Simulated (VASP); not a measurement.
# FeNi (Cmmm) in VASP: further runs

FeNi is run at these levels: PBEsol+D4; tasks: single point.

Everything below comes from runs of VASP 6.6.1. Logs are shortened: lines on timing, memory, paths and dates and some standing lists are left out, and cuts for length are marked.

## Step 1: The cell of the first run

It takes space group Cmmm (No. 65, orthorhombic). The conventional cell has a = 2.874 Å, b = 3.963 Å, c = 3.949 Å, α = 90.00°, β = 90.00°, γ = 90.00°. Fe (site symmetry mmm) has 8 Ni at 2.44 to 2.80 Å and 6 Fe at 2.45 to 2.87 Å within 3.2 Å. Ni (site symmetry mmm) has 8 Fe at 2.44 to 2.80 Å and 6 Ni at 2.45 to 2.87 Å within 3.2 Å.

## Step 2: Single point, PBEsol+D4

Input file INCAR:

```
SYSTEM = FeNi
PREC = Accurate
ENCUT = 520
EDIFF = 1E-6
ISMEAR = -1
SIGMA = 0.3
LREAL = .FALSE.
LASPH = .TRUE.
NELM = 100
ALGO = Normal
ISIF = 2
LWAVE = .FALSE.
LCHARG = .FALSE.
GGA = PS
IVDW = 13
NBANDS = 16
```

Input file KPOINTS:

```
Automatic mesh
0
G
  8 8 5
  0 0 0
```

Input file POSCAR:

```
FeNi
1.0
    1.4370160000     -1.9813120000      0.0000000000
    1.4370160000      1.9813120000      0.0000000000
    0.0000000000      0.0000000000      3.9492880000
Fe Ni
1 1
Direct
    0.0000000000      0.0000000000      0.0000000000
    0.5000000000      0.5000000000      0.5000000000
```

Potentials or basis: VASP PAW PBE potentials, release 64 (Fe, Ni).

The run is started by

```
cat potpaw_PBE.64/Fe/POTCAR potpaw_PBE.64/Ni/POTCAR > POTCAR
mpirun -np 1 vasp_std > vasp.out
```

OUTCAR:

```text
SYSTEM = FeNi
   PREC = Accurate
   ENCUT = 520
   EDIFF = 1E-6
   ISMEAR = -1
   LREAL = .FALSE.
   LASPH = .TRUE.
   NELM = 100
   ISIF = 2
   GGA = PS
   IVDW = 13

 ion  position               nearest neighbor table
   1  0.000  0.000  0.000-   2 2.44   2 2.44   2 2.44   2 2.44   2 2.80   2 2.80   2 2.80   2 2.80

   2  0.500  0.500  0.500-   1 2.44   1 2.44   1 2.44   1 2.44   1 2.80   1 2.80   1 2.80   1 2.80

  LATTYP: Found a base centered orthorhombic cell.
 ALAT       =     2.8740320000
 B/A-ratio  =     1.3787682253
 C/A-ratio  =     1.3741280542

  Lattice vectors:

 A1 = (   1.4370160000,  -1.9813120000,   0.0000000000)
 A2 = (   1.4370160000,   1.9813120000,   0.0000000000)
 A3 = (   0.0000000000,   0.0000000000,   3.9492880000)

Analysis of symmetry for initial positions (statically):
=====================================================================
 Subroutine PRICEL returns:
 Original cell was already a primitive cell.

 Routine SETGRP: Setting up the symmetry group for a
 base centered orthorhombic supercell.

 Subroutine GETGRP returns: Found  8 space group operations
 (whereof  8 operations were pure point group operations)
 out of a pool of  8 trial point group operations.

The static configuration has the point symmetry D_2h.

Analysis of symmetry for dynamics (positions and initial velocities):
=====================================================================
 Subroutine PRICEL returns:
 Original cell was already a primitive cell.

 Routine SETGRP: Setting up the symmetry group for a
 base centered orthorhombic supercell.

 Subroutine GETGRP returns: Found  8 space group operations
 (whereof  8 operations were pure point group operations)
 out of a pool of  8 trial point group operations.

The dynamic configuration has the point symmetry D_2h.

 Subroutine INISYM returns: Found  8 space group operations
 (whereof  8 operations are pure point group operations),
 and found     1 'primitive' translations

----------------------------------------------------------------------------------------

                                     Primitive cell

  volume of cell :      22.4886

  direct lattice vectors                    reciprocal lattice vectors
     1.437016000 -1.981312000  0.000000000     0.347943238 -0.252358033  0.000000000
     1.437016000  1.981312000  0.000000000     0.347943238  0.252358033  0.000000000
     0.000000000  0.000000000  3.949288000     0.000000000  0.000000000  0.253210199

[... 82 lines left out ...]
   NELM   =    100;   NELMIN=  2; NELMDL= -5     # of ELM steps
   EDIFF  = 0.1E-05   stopping-criterion for ELM
   LREAL  =      F    real-space projection
   EDIFFG = 0.1E-04   stopping-criterion for IOM
   NSW    =      0    number of steps for IOM
   IBRION =     -1    ionic relax: 0-MD 1-quasi-New 2-CG
   NFREE  =      0    steps in history (QN), initial steepest desc. (CG)
   ISIF   =      2    stress and relaxation
   ISYM   =      2    0-nonsym 1-usesym 2-fastsym
   POTIM  = 0.5000    time-step for ionic-motion
   TEBEG  =    0.0;   TEEND  =   0.0 temperature during run
   PSTRESS=    0.0 pullay stress
   NELECT =      18.0000    total number of electrons
   NUPDOWN=      -1.0000    fix difference up-down
   EMIN   =  10.00;   EMAX   =-10.00  energy-range for DOS
   EFERMI =   0.00;   METHOD = LEGACY
   ISMEAR =    -1;   SIGMA  =   0.30  broadening in eV -4-tet -1-fermi 0-gaus
   EFERMI_NEDOS =   21; number of points for ismear=-14 and -15
   IALGO  =     38    algorithm
   IMIX   =      4    mixing-type and parameters
     AMIX     =   0.40;   BMIX     =  1.00
     AMIX_MAG =   1.60;   BMIX_MAG =  1.00
  volume/ion in A,a.u.               =      11.24        75.88
  Fermi-wavevector in a.u.,A,eV,Ry     =   1.520003  2.872390 31.435043  2.310410
  Thomas-Fermi vector in A             =   2.628913
   LORBIT       =      0    0 simple, 1 ext, 2 COOP (PROOUT), +10 PAW based schemes
   GGA     = PS    functional components
   LHFCALC =     F    Hartree Fock is set to
   AEXX    =    0.0000 exact exchange contribution
   IVDW    =    13    specifies the selected vdW correction
   LEPSILON=     F    determine dielectric tensor
   LRPA    =     F    only Hartree local field effects (RPA)
 non-spin polarized calculation
  energy-cutoff  :      520.00
  volume of cell :       22.49
 maximum number of plane-waves:       624
   NGX =  9   NGY =  9   NGZ = 15

 number of electron      18.0000005 magnetization

 Free energy of the ion-electron system (eV)
  ---------------------------------------------------
  ext. energy  EPLUGINS =         0.00000000
  ---------------------------------------------------
  free energy    TOTEN  =       -15.01946500 eV

  energy without entropy =      -13.76155970  energy(sigma->0) =      -14.39051235

 E-fermi :   7.3192     XC(G=0): -13.3121

 val. band max:        7.3171399166   @ k =   0.5000   0.5000   0.2000
 cond. band min:       7.3219987275   @ k =   0.1250   0.1250   0.4000
 fundamental gap:      0.0048588109
 Fermi energy:         7.3191996809

 k-point     1 :       0.0000    0.0000    0.0000
  band No.  band energies     occupation
      1      -1.4146      2.00000
      2       2.8327      2.00000
      3       4.2767      1.99992
      4       5.2990      1.99762
      5       5.4941      1.99545
      6       5.5086      1.99523
[... 433 lines left out ...]
      3       4.3981      1.99988
      4       4.8514      1.99947
      5       4.9957      1.99913
      6       5.4067      1.99660
[... 8 lines left out ...]
     15      23.4491      0.00000
     16      26.3844      0.00000

 [... further k-points ...]

------------------------ aborting loop because EDIFF is reached ----------------------------------------

  DFT-D4 for vdW energy calculation

  Edisp (eV):   -0.45778

  FORCE on cell =-STRESS in cart. coord.  units (eV):
  Direction    XX          YY          ZZ          XY          YZ          ZX
  --------------------------------------------------------------------------------------
  -------------------------------------------------------------------------------------
  Total      -2.26605    -3.01168    -2.04655     0.00000     0.00000     0.00000
  in kB    -161.44215  -214.56352  -145.80381     0.00000     0.00000     0.00000
  external pressure =     -173.94 kB  Pullay stress =        0.00 kB

 VOLUME and BASIS-vectors are now :
 -----------------------------------------------------------------------------
  energy-cutoff  :      520.00
  volume of cell :       22.49
      direct lattice vectors                 reciprocal lattice vectors
     1.437016000 -1.981312000  0.000000000     0.347943238 -0.252358033  0.000000000
     1.437016000  1.981312000  0.000000000     0.347943238  0.252358033  0.000000000
     0.000000000  0.000000000  3.949288000     0.000000000  0.000000000  0.253210199

 POSITION                                       TOTAL-FORCE (eV/Angst)
 -----------------------------------------------------------------------------------
      0.00000      0.00000      0.00000        -0.000000     -0.000000      0.000000
      1.43702      0.00000      1.97464         0.000000      0.000000      0.000000
 -----------------------------------------------------------------------------------
    total drift:                               -0.000000     -0.000000     -0.000000

  FREE ENERGIE OF THE ION-ELECTRON SYSTEM (eV)
  ---------------------------------------------------
  free  energy   TOTEN  =       -15.4772472807 eV

  energy  without entropy=      -14.2193419743  energy(sigma->0) =      -14.84829463
```

OSZICAR:

```text
N       E                     dE             d eps       ncg     rms          rms(c)
DAV:   1     0.772963565543E+02    0.77296E+02   -0.86255E+03  2088   0.154E+03
DAV:   2    -0.156628515796E+02   -0.92959E+02   -0.85786E+02  2024   0.244E+02
DAV:   3    -0.178457351822E+02   -0.21829E+01   -0.21332E+01  2416   0.521E+01
DAV:   4    -0.178666099238E+02   -0.20875E-01   -0.20870E-01  2640   0.417E+00
DAV:   5    -0.178669509730E+02   -0.34105E-03   -0.34102E-03  2512   0.493E-01    0.155E+01
DAV:   6    -0.155545378647E+02    0.23124E+01   -0.13630E+01  2104   0.771E+01    0.722E+00
DAV:   7    -0.161737478277E+02   -0.61921E+00   -0.43804E+00  2544   0.502E+01    0.175E+01
DAV:   8    -0.150632482203E+02    0.11105E+01   -0.33656E+00  2624   0.365E+01    0.189E+00
DAV:   9    -0.150251822549E+02    0.38066E-01   -0.62445E-02  2368   0.347E+00    0.566E-01
DAV:  10    -0.150199622454E+02    0.52200E-02   -0.25126E-03  2752   0.613E-01    0.152E-01
DAV:  11    -0.150194764769E+02    0.48577E-03   -0.23680E-04  2760   0.251E-01    0.405E-02
DAV:  12    -0.150194649312E+02    0.11546E-04   -0.29096E-05  2688   0.831E-02    0.221E-02
DAV:  13    -0.150194650024E+02   -0.71204E-07   -0.25994E-06  1800   0.355E-02
   1 F= -.15477247E+02 E0= -.14848295E+02  d E =-.125791E+01
```

Run time: 13 s. Hardware: 1 thread of Intel Xeon 6975P-C (Granite Rapids), shared host; peak memory 0.14 GiB.

What came out:

```
Free energy                : -15.4772 eV
Pressure                   : -17.4 GPa
Band gap on the k mesh     : zero (bands 9 and 10 overlap by 0.86 eV)
Dispersion energy per atom : -0.229 eV
```

Caveat: the stress differs along the axes, from -21 to -15 GPa; so wide a smearing shifts energies and pressures; the PAW data sets were made with another functional, which shifts forces and pressure a little; the run has no spin polarisation. Spin polarisation is off, so any magnetic state and its effect on volume and gap are missing.

## Step 3: Single point, PBEsol+D4, collinear spin, ferromagnetic start

Input file INCAR:

```
SYSTEM = FeNi
PREC = Accurate
ENCUT = 520
EDIFF = 1E-7
ISMEAR = -1
SIGMA = 0.3
LREAL = .FALSE.
LASPH = .TRUE.
NELM = 150
ALGO = Normal
ISIF = 2
LWAVE = .FALSE.
LCHARG = .FALSE.
ISPIN = 2
MAGMOM = 4.2 1.8
LORBIT = 11
LMAXMIX = 4
GGA = PS
IVDW = 13
NBANDS = 20
```

Input file KPOINTS:

```
regular mesh
0
G
  8 8 5
  0 0 0
```

POSCAR is that of step 2.

Potentials or basis: VASP PAW PBE potentials, release 64 (Fe, Ni).

The run is started by

```
cat potpaw_PBE.64/Fe/POTCAR potpaw_PBE.64/Ni/POTCAR > POTCAR
mpirun -np 1 vasp_std > vasp.out
```

OUTCAR:

```text
SYSTEM = FeNi
   PREC = Accurate
   ENCUT = 520
   EDIFF = 1E-7
   ISMEAR = -1
   LREAL = .FALSE.
   LASPH = .TRUE.
   NELM = 150
   ISIF = 2
   ISPIN = 2
   LORBIT = 11
   GGA = PS
   IVDW = 13

 ion  position               nearest neighbor table
   1  0.000  0.000  0.000-   2 2.44   2 2.44   2 2.44   2 2.44   2 2.80   2 2.80   2 2.80   2 2.80

   2  0.500  0.500  0.500-   1 2.44   1 2.44   1 2.44   1 2.44   1 2.80   1 2.80   1 2.80   1 2.80

  LATTYP: Found a base centered orthorhombic cell.
 ALAT       =     2.8740320000
 B/A-ratio  =     1.3787682253
 C/A-ratio  =     1.3741280542

  Lattice vectors:

 A1 = (   1.4370160000,  -1.9813120000,   0.0000000000)
 A2 = (   1.4370160000,   1.9813120000,   0.0000000000)
 A3 = (   0.0000000000,   0.0000000000,   3.9492880000)

Analysis of symmetry for initial positions (statically):
=====================================================================
 Subroutine PRICEL returns:
 Original cell was already a primitive cell.

 Routine SETGRP: Setting up the symmetry group for a
 base centered orthorhombic supercell.

 Subroutine GETGRP returns: Found  8 space group operations
 (whereof  8 operations were pure point group operations)
 out of a pool of  8 trial point group operations.

The static configuration has the point symmetry D_2h.

Analysis of symmetry for dynamics (positions and initial velocities):
=====================================================================
 Subroutine PRICEL returns:
 Original cell was already a primitive cell.

 Routine SETGRP: Setting up the symmetry group for a
 base centered orthorhombic supercell.

 Subroutine GETGRP returns: Found  8 space group operations
 (whereof  8 operations were pure point group operations)
 out of a pool of  8 trial point group operations.

The dynamic configuration has the point symmetry D_2h.

Analysis of structural, dynamic, and magnetic symmetry:
=====================================================================
 Subroutine PRICEL returns:
 Original cell was already a primitive cell.

 Routine SETGRP: Setting up the symmetry group for a
 base centered orthorhombic supercell.

[... 147 lines left out ...]
  free energy    TOTEN  =       -15.31381889 eV

  energy without entropy =      -14.56139851  energy(sigma->0) =      -14.93760870

 E-fermi :   7.4924     XC(G=0): -13.2875

 val. band max:        7.4720052318   @ k =  -0.3750   0.2500   0.4000
 cond. band min:       7.4934324667   @ k =   0.5000   0.1250   0.0000
 fundamental gap:      0.0214272349
 Fermi energy:         7.4924397157

 spin component 1

 k-point     1 :       0.0000    0.0000    0.0000
  band No.  band energies     occupation
      1      -1.4780      1.00000
      2       2.4035      1.00000
      3       3.8343      0.99999
      4       4.8102      0.99987
      5       4.9126      0.99982
      6       4.9688      0.99978
[... 541 lines left out ...]
     19      32.1367      0.00000
     20      33.7535      0.00000

 [... further k-points ...]

 spin component 2

 k-point     1 :       0.0000    0.0000    0.0000
  band No.  band energies     occupation
      1      -1.3187      1.00000
      2       3.2850      1.00000
      3       4.7775      0.99988
      4       5.8611      0.99567
      5       6.1626      0.98826
      6       6.4337      0.97150
[... 541 lines left out ...]
     19      32.4658      0.00000
     20      33.9467      0.00000

 [... further k-points ...]

------------------------ aborting loop because EDIFF is reached ----------------------------------------

  DFT-D4 for vdW energy calculation

  Edisp (eV):   -0.45778

  FORCE on cell =-STRESS in cart. coord.  units (eV):
  Direction    XX          YY          ZZ          XY          YZ          ZX
  --------------------------------------------------------------------------------------
  -------------------------------------------------------------------------------------
  Total      -0.97759    -1.50481    -1.30332     0.00000     0.00000     0.00000
  in kB     -69.64717  -107.20864   -92.85349     0.00000     0.00000     0.00000
  external pressure =      -89.90 kB  Pullay stress =        0.00 kB

 VOLUME and BASIS-vectors are now :
 -----------------------------------------------------------------------------
  energy-cutoff  :      520.00
  volume of cell :       22.49
      direct lattice vectors                 reciprocal lattice vectors
     1.437016000 -1.981312000  0.000000000     0.347943238 -0.252358033  0.000000000
     1.437016000  1.981312000  0.000000000     0.347943238  0.252358033  0.000000000
     0.000000000  0.000000000  3.949288000     0.000000000  0.000000000  0.253210199

 POSITION                                       TOTAL-FORCE (eV/Angst)
 -----------------------------------------------------------------------------------
      0.00000      0.00000      0.00000         0.000000      0.000000      0.000000
      1.43702      0.00000      1.97464        -0.000000     -0.000000      0.000000
 -----------------------------------------------------------------------------------
    total drift:                               -0.000000     -0.000000     -0.000000

  FREE ENERGIE OF THE ION-ELECTRON SYSTEM (eV)
  ---------------------------------------------------
  free  energy   TOTEN  =       -15.7716011636 eV

  energy  without entropy=      -15.0191807856  energy(sigma->0) =      -15.39539097

 total charge

# of ion       s       p       d       tot
------------------------------------------
    1        0.480   0.512   6.214   7.206
    2        0.509   0.526   8.303   9.338
--------------------------------------------------
tot          0.989   1.038  14.517  16.544

 magnetization (x)

# of ion       s       p       d       tot
------------------------------------------
    1        0.000  -0.013   2.400   2.388
    2       -0.016  -0.043   0.591   0.532
--------------------------------------------------
tot         -0.015  -0.056   2.991   2.920
```

Wall time 38 s (1 thread of Intel Xeon 6975P-C (Granite Rapids), shared host); peak memory 0.17 GiB.

Results:

* Free energy: -15.7716 eV
* Pressure: -9.0 GPa
* Net moment: 2.93 μB per cell
* Site moments: Fe +2.39; Ni +0.53 μB
* Valence electrons inside the program's atomic spheres: Fe 7.21; Ni 9.34
* Dispersion energy per atom: -0.229 eV

Caveat: the cell stands under tension; so wide a smearing shifts energies and pressures; the PAW data sets were made with another functional, which shifts forces and pressure a little.

## Step 4: Single point, PBEsol+D4, collinear spin, ferrimagnetic start

Edit INCAR of step 3 so:

```diff
@@ -14,3 +14,3 @@
 ISPIN = 2
-MAGMOM = 4.2 1.8
+MAGMOM = 4.2 -1.8
 LORBIT = 11
```

Input file KPOINTS:

```
Automatic mesh
0
G
  8 8 5
  0 0 0
```

POSCAR is that of step 3.

The run is started by

```
cat potpaw_PBE.64/Fe/POTCAR potpaw_PBE.64/Ni/POTCAR > POTCAR
mpirun -np 1 vasp_std > vasp.out
```

It took 38 s on 1 thread of Intel Xeon 6975P-C (Granite Rapids), shared host; peak memory 0.17 GiB.

Results (log left out):

```
Free energy                                           : -15.7716 eV
Pressure                                              : -9.0 GPa
Net moment                                            : 2.93 μB per cell
Site moments                                          : Fe +2.39; Ni +0.53 μB
Valence electrons inside the program's atomic spheres : Fe 7.21; Ni 9.34
Dispersion energy per atom                            : -0.229 eV
```

Stress tensor (GPa, compression positive):
```
 -6.97   0.00   0.00
  0.00 -10.73   0.00
  0.00   0.00  -9.29
```

Levels at points of the mesh, in eV from the Fermi level:
Spin up:
```tsv
k point	band 8	band 9	band 10	band 11	band 12	band 13	band 14	band 15
(0.00, 0.00, 0.00)	-1.25	-1.19	-1.15	-0.18	0.19	6.72	17.81	18.93
(0.50, 0.00, 0.00)	-1.42	-1.14	-1.02	1.33	1.91	10.37	10.50	10.88
(0.50, 0.50, 0.00)	-0.45	-0.42	0.08	0.16	6.63	8.70	9.69	9.80
```
Spin down:
```tsv
k point	band 5	band 6	band 7	band 8	band 9	band 10	band 11	band 12
(0.00, 0.00, 0.00)	-1.33	-1.06	-0.66	-0.36	0.34	1.37	1.54	1.69
(0.50, 0.00, 0.00)	-1.90	-1.48	-0.86	-0.53	1.18	1.60	1.89	3.65
(0.50, 0.50, 0.00)	0.11	0.18	0.28	0.68	1.29	1.36	2.35	7.59
```

Caveat: the cell stands under tension; so wide a smearing shifts energies and pressures; the PAW data sets were made with another functional, which shifts forces and pressure a little.

## Step 5: Overview

```csv
spin,gap on the mesh (eV),pressure (GPa),moment (μB)
off,none,-17.4,-
"collinear, ferromagnetic start",none,-9.0,2.93
"collinear, ferrimagnetic start",none,-9.0,2.93
```

Alike in all rows: task single point; level PBEsol+D4; potentials or basis VASP PAW PBE potentials, release 64 (Fe, Ni); cell as given; k mesh 8 × 8 × 5; cutoff (eV) 520; smearing fermi-dirac 0.3 eV.

Caveats: so wide a smearing shifts energies and pressures; the PAW data sets were made with another functional, which shifts forces and pressure a little; the cell stands under tension (at least some runs); the stress differs along the axes, from -21 to -15 GPa (at least some runs).

Total energies depend on the potentials used, so only differences within one code and one set of settings carry meaning.

The gap in the log of VASP goes by the Fermi energy; the results here count the filled bands.